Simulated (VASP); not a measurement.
# Ru (P6_3/mmc) in VASP: single point with r2SCAN

Aim: the single point of Ru with r2SCAN.

Everything below comes from runs of VASP 6.6.1. Logs are shortened: lines on timing, memory, paths and dates and some standing lists are left out, and cuts for length are marked.

## (1) The cell of the first run

The structure is hexagonal, space group P6_3/mmc (No. 194). Conventional cell: a = 2.704 Å, b = 2.704 Å, c = 4.268 Å, α = 90.00°, β = 90.00°, γ = 120.00°. Within 3.5 Å of Ru (site symmetry -6m2) lie 12 Ru at 2.64 to 2.70 Å.

## (2) Single point, r2SCAN

The input, POSCAR:

```
Ru
1.0
    2.7036226246      0.0000000000      0.0000000000
   -1.3518113123      2.3414058751      0.0000000000
    0.0000000000      0.0000000000      4.2679745657
Ru
2
Direct
    0.3333333333      0.6666666667      0.2500000000
    0.6666666667      0.3333333333      0.7500000000
```

The input, INCAR.step1:

```
SYSTEM = Ru
  PREC = Accurate
  ENCUT = 550
  ISMEAR = 0
  SIGMA = 0.1
  LREAL = .False.
  LASPH = .True.
  NELM = 120
  NBANDS = 21
  GGA = PE
  ALGO = Normal
  EDIFF = 1E-5
  LWAVE = .True.
  LCHARG = .False.
  GGA_COMPAT = .False.
```

The input, INCAR.step2:

```
SYSTEM = Ru
  PREC = Accurate
  ENCUT = 550
  EDIFF = 1E-6
  ISMEAR = 0
  SIGMA = 0.1
  LREAL = .False.
  LASPH = .True.
  NELM = 120
  ALGO = Normal
  ISIF = 2
  LWAVE = .False.
  LCHARG = .False.
  METAGGA = R2SCAN
  LMIXTAU = .True.
  NBANDS = 21
  ISTART = 1
  GGA_COMPAT = .False.
```

The input, KPOINTS:

```
Automatic mesh
0
Gamma
  18 18 10
  0 0 0
```

Potentials or basis: VASP PAW PBE potentials, release 64 (Ru_pv).

Command:

```bash
> cat potpaw_PBE.64/Ru_pv/POTCAR > POTCAR
> cp INCAR.step1 INCAR
> mpirun -np 1 vasp_std > vasp.out
> cp INCAR.step2 INCAR
> mpirun -np 1 vasp_std > vasp.out
```

OUTCAR:

```text
SYSTEM = Ru
   PREC = Accurate
   ENCUT = 550
   EDIFF = 1E-6
   ISMEAR = 0
   LREAL = .False.
   LASPH = .True.
   NELM = 120
   ISIF = 2
   METAGGA = R2SCAN
   ISTART = 1

 ion  position               nearest neighbor table
   1  0.333  0.667  0.250-   2 2.64   2 2.64   2 2.64   2 2.64   2 2.64   2 2.64
   2  0.667  0.333  0.750-   1 2.64   1 2.64   1 2.64   1 2.64   1 2.64   1 2.64

  LATTYP: Found a hexagonal cell.
 ALAT       =     2.7036226246
 C/A-ratio  =     1.5786132750

  Lattice vectors:

 A1 = (   2.7036226246,   0.0000000000,   0.0000000000)
 A2 = (  -1.3518113123,   2.3414058751,   0.0000000000)
 A3 = (   0.0000000000,   0.0000000000,   4.2679745657)

Analysis of symmetry for initial positions (statically):
=====================================================================
 Subroutine PRICEL returns:
 Original cell was already a primitive cell.

 Routine SETGRP: Setting up the symmetry group for a
 hexagonal supercell.

 Subroutine GETGRP returns: Found 24 space group operations
 (whereof 12 operations were pure point group operations)
 out of a pool of 24 trial point group operations.

The static configuration has the point symmetry D_3d.
 The point group associated with its full space group is D_6h.

Analysis of symmetry for dynamics (positions and initial velocities):
=====================================================================
 Subroutine PRICEL returns:
 Original cell was already a primitive cell.

 Routine SETGRP: Setting up the symmetry group for a
 hexagonal supercell.

 Subroutine GETGRP returns: Found 24 space group operations
 (whereof 12 operations were pure point group operations)
 out of a pool of 24 trial point group operations.

The dynamic configuration has the point symmetry D_3d.
 The point group associated with its full space group is D_6h.

 Subroutine INISYM returns: Found 24 space group operations
 (whereof 12 operations are pure point group operations),
 and found     1 'primitive' translations

----------------------------------------------------------------------------------------

                                     Primitive cell

  volume of cell :      27.0175

  direct lattice vectors                    reciprocal lattice vectors
     2.703622625  0.000000000  0.000000000     0.369874106  0.213546914  0.000000000
    -1.351811312  2.341405875  0.000000000     0.000000000  0.427093829  0.000000000
     0.000000000  0.000000000  4.267974566     0.000000000  0.000000000  0.234303177

  length of vectors
     2.703622625  2.703622625  4.267974566     0.427093829  0.427093829  0.234303177

  position of ions in fractional coordinates (direct lattice)
     0.333333333  0.666666667  0.250000000
     0.666666667  0.333333333  0.750000000

  ion indices of the primitive-cell ions
   primitive index   ion index
                 1           1
                 2           2

----------------------------------------------------------------------------------------

 KPOINTS: Automatic mesh

Automatic generation of k-mesh.
 Grid dimensions read from file:
 generate k-points for:   18   18   10

 Generating k-lattice:

  Cartesian coordinates                     Fractional coordinates (reciprocal lattice)
     0.020548561  0.011863717  0.000000000     0.055555556 -0.000000000  0.000000000
     0.000000000  0.023727435  0.000000000     0.000000000  0.055555556  0.000000000
     0.000000000  0.000000000  0.023430318     0.000000000  0.000000000  0.100000000

  Length of vectors
     0.023727435  0.023727435  0.023430318

  Shift w.r.t. Gamma in fractional coordinates (k-lattice)
     0.000000000  0.000000000  0.000000000

 Subroutine IBZKPT returns following result:
 ===========================================

 Found    222 irreducible k-points:

 Following reciprocal coordinates:
            Coordinates               Weight
  0.000000  0.000000  0.000000      1.000000
  0.055556  0.000000  0.000000      6.000000
  0.111111  0.000000  0.000000      6.000000
  0.166667  0.000000  0.000000      6.000000
  0.222222  0.000000  0.000000      6.000000
  0.277778 -0.000000  0.000000      6.000000
[... 16 lines left out ...]
  0.333333  0.111111  0.000000     12.000000
  0.388889  0.111111  0.000000     12.000000
 [... further k-points ...]
   k-points           NKPTS =    222   k-points in BZ     NKDIM =    222   number of bands    NBANDS=     21
   number of dos      NEDOS =    301   number of ions     NIONS =      2
   total plane-waves  NPLWV =  20736
   dimension x,y,z NGX =    24 NGY =   24 NGZ =   36
   dimension x,y,z NGXF=    48 NGYF=   48 NGZF=   72
   ions per type =               2
   NGX,Y,Z   is equivalent  to a cutoff of  14.76, 14.76, 14.02 a.u.
   NGXF,Y,Z  is equivalent  to a cutoff of  29.52, 29.52, 28.05 a.u.
 SYSTEM =  Ru
   PREC   = accura    normal or accurate (medium, high low for compatibility)
   ISTART =      1    job   : 0-new  1-cont  2-samecut
   ICHARG =      0    charge: 1-file 2-atom 10-const
   ISPIN  =      1    spin polarized calculation?
   LNONCOLLINEAR =      F non collinear calculations
   LSORBIT =      F    spin-orbit coupling
   LASPH  =      T    aspherical Exc in radial PAW
   ENCUT  =  550.0 eV  40.42 Ry    6.36 a.u.   5.17  5.17  8.16*2*pi/ulx,y,z
   NELM   =    120;   NELMIN=  2; NELMDL=  0     # of ELM steps
   EDIFF  = 0.1E-05   stopping-criterion for ELM
   LREAL  =      F    real-space projection
   EDIFFG = 0.1E-04   stopping-criterion for IOM
   NSW    =      0    number of steps for IOM
   IBRION =     -1    ionic relax: 0-MD 1-quasi-New 2-CG
   NFREE  =      0    steps in history (QN), initial steepest desc. (CG)
   ISIF   =      2    stress and relaxation
   ISYM   =      2    0-nonsym 1-usesym 2-fastsym
   POTIM  = 0.5000    time-step for ionic-motion
   TEBEG  =    0.0;   TEEND  =   0.0 temperature during run
   PSTRESS=    0.0 pullay stress
   NELECT =      28.0000    total number of electrons
   NUPDOWN=      -1.0000    fix difference up-down
   EMIN   =  10.00;   EMAX   =-10.00  energy-range for DOS
   EFERMI =   0.00;   METHOD = LEGACY
   ISMEAR =     0;   SIGMA  =   0.10  broadening in eV -4-tet -1-fermi 0-gaus
   EFERMI_NEDOS =   21; number of points for ismear=-14 and -15
   IALGO  =     38    algorithm
   IMIX   =      4    mixing-type and parameters
     AMIX     =   0.40;   BMIX     =  1.00
     AMIX_MAG =   1.60;   BMIX_MAG =  1.00
  volume/ion in A,a.u.               =      13.51        91.16
  Fermi-wavevector in a.u.,A,eV,Ry     =   1.656708  3.130724 37.343659  2.744681
  Thomas-Fermi vector in A             =   2.744586
   LORBIT       =      0    0 simple, 1 ext, 2 COOP (PROOUT), +10 PAW based schemes
   METAGGA = R2SCAN    functional components
   LHFCALC =     F    Hartree Fock is set to
   AEXX    =    0.0000 exact exchange contribution
   IVDW    =     0    specifies the selected vdW correction
   LEPSILON=     F    determine dielectric tensor
   LRPA    =     F    only Hartree local field effects (RPA)
 non-spin polarized calculation
 Gauss-broadening in eV      SIGMA  =   0.10
  energy-cutoff  :      550.00
  volume of cell :       27.02
 maximum number of plane-waves:       808
 NGX is ok and might be reduce to    24

 number of electron      28.0000000 magnetization

 Free energy of the ion-electron system (eV)
  ---------------------------------------------------
  ext. energy  EPLUGINS =         0.00000000
  ---------------------------------------------------
  free energy    TOTEN  =       -50.85849497 eV

  energy without entropy =      -50.84967050  energy(sigma->0) =      -50.85408274

 E-fermi :  12.8129     XC(G=0): -15.4431

 val. band max:       12.8119783541   @ k =   0.1667   0.1111   0.3000
 cond. band min:      12.8354772222   @ k =   0.0556   0.0000   0.1000
 fundamental gap:      0.0234988682
 Fermi energy:        12.8129001234

 k-point     1 :       0.0000    0.0000    0.0000
  band No.  band energies     occupation
      1     -32.2884      2.00000
      2     -31.2647      2.00000
      3     -31.2647      2.00000
      4     -31.0766      2.00000
      5     -31.0766      2.00000
      6     -31.0282      2.00000
[... 13 lines left out ...]
     20      21.2312      0.00000
     21      23.7506      0.00000

 k-point     2 :       0.0556    0.0000    0.0000
  band No.  band energies     occupation
      1     -32.2768      2.00000
      2     -31.2893      2.00000
      3     -31.2731      2.00000
      4     -31.1023      2.00000
      5     -31.0798      2.00000
      6     -31.0336      2.00000
[... 13 lines left out ...]
     20      21.2311      0.00000
     21      23.7322      0.00000

 k-point     3 :       0.1111    0.0000    0.0000
  band No.  band energies     occupation
      1     -32.2427      2.00000
      2     -31.3601      2.00000
      3     -31.2967      2.00000
      4     -31.1758      2.00000
      5     -31.0896      2.00000
      6     -31.0498      2.00000
[... 13 lines left out ...]
     20      21.2311      0.00000
     21      23.6733      0.00000

 k-point     4 :       0.1667    0.0000    0.0000
  band No.  band energies     occupation
      1     -32.1881      2.00000
      2     -31.4686      2.00000
      3     -31.3319      2.00000
      4     -31.2862      2.00000
      5     -31.1054      2.00000
      6     -31.0769      2.00000
[... 13 lines left out ...]
     20      21.2312      0.00000
     21      23.5725      0.00000

 k-point     5 :       0.2222    0.0000    0.0000
  band No.  band energies     occupation
      1     -32.1165      2.00000
      2     -31.6016      2.00000
      3     -31.4183      2.00000
      4     -31.3738      2.00000
      5     -31.1257      2.00000
      6     -31.1148      2.00000
[... 13 lines left out ...]
     20      21.2311      0.00000
     21      23.4440      0.00000
[... 382 lines left out ...]
     20      21.8675      0.00000
     21      23.3914      0.00000

 k-point    22 :       0.2778    0.1111    0.0000
  band No.  band energies     occupation
      1     -31.9166      2.00000
      2     -31.8612      2.00000
      3     -31.7133      2.00000
      4     -31.4719      2.00000
      5     -31.2356      2.00000
      6     -31.2257      2.00000
[... 13 lines left out ...]
     20      23.2601      0.00000
     21      23.3127      0.00000

 k-point    23 :       0.3333    0.1111    0.0000
  band No.  band energies     occupation
      1     -31.9624      2.00000
      2     -31.8304      2.00000
      3     -31.7811      2.00000
      4     -31.5234      2.00000
      5     -31.2957      2.00000
      6     -31.2486      2.00000
[... 13 lines left out ...]
     20      22.2663      0.00000
     21      24.2629      0.00000

 k-point    24 :       0.3889    0.1111    0.0000
  band No.  band energies     occupation
      1     -32.0281      2.00000
      2     -31.8253      2.00000
      3     -31.7604      2.00000
      4     -31.5564      2.00000
      5     -31.3485      2.00000
      6     -31.2634      2.00000
[... 13 lines left out ...]
     20      21.2312      0.00000
     21      24.6120      0.00000

 [... further k-points ...]

------------------------ aborting loop because EDIFF is reached ----------------------------------------

  FORCE on cell =-STRESS in cart. coord.  units (eV):
  Direction    XX          YY          ZZ          XY          YZ          ZX
  --------------------------------------------------------------------------------------
  -------------------------------------------------------------------------------------
  Total        0.1694433      0.1694433      0.1915160      0.0000000      0.0000000      0.0000000
  in kB       10.0482462     10.0482462     11.3571921      0.0000000      0.0000000      0.0000000
  external PRESSURE =      10.4845615 kB  Pullay stress =       0.0000000 kB

 VOLUME and BASIS-vectors are now :
 -----------------------------------------------------------------------------
  energy-cutoff  :      550.00
  volume of cell :       27.02
      direct lattice vectors                 reciprocal lattice vectors
     2.703622625  0.000000000  0.000000000     0.369874106  0.213546914  0.000000000
    -1.351811312  2.341405875  0.000000000     0.000000000  0.427093829  0.000000000
     0.000000000  0.000000000  4.267974566     0.000000000  0.000000000  0.234303177

 POSITION                                       TOTAL-FORCE (eV/Angst)
 -----------------------------------------------------------------------------------
     -0.00000      1.56094      1.06699         0.000000     -0.000000      0.000000
      1.35181      0.78047      3.20098        -0.000000      0.000000      0.000000
 -----------------------------------------------------------------------------------
    total drift:                                0.000000     -0.000000      0.000000

  FREE ENERGIE OF THE ION-ELECTRON SYSTEM (eV)
  ---------------------------------------------------
  free  energy   TOTEN  =       -50.8584949731 eV

  energy  without entropy=      -50.8496705040  energy(sigma->0) =      -50.85408274
```

Run time: 7.7 min. Hardware: 1 thread of Intel Xeon (Emerald Rapids), shared host; peak memory 0.24 GiB.

Results:

```
Free energy            : -50.8585 eV
Pressure               : 1.0 GPa
Band gap on the k mesh : zero (bands 14 and 15 overlap by 3.28 eV)
```

Caveat: the PAW data sets were made with another functional, which shifts forces and pressure a little.

The gap in the log of VASP goes by the Fermi energy; the results here count the filled bands.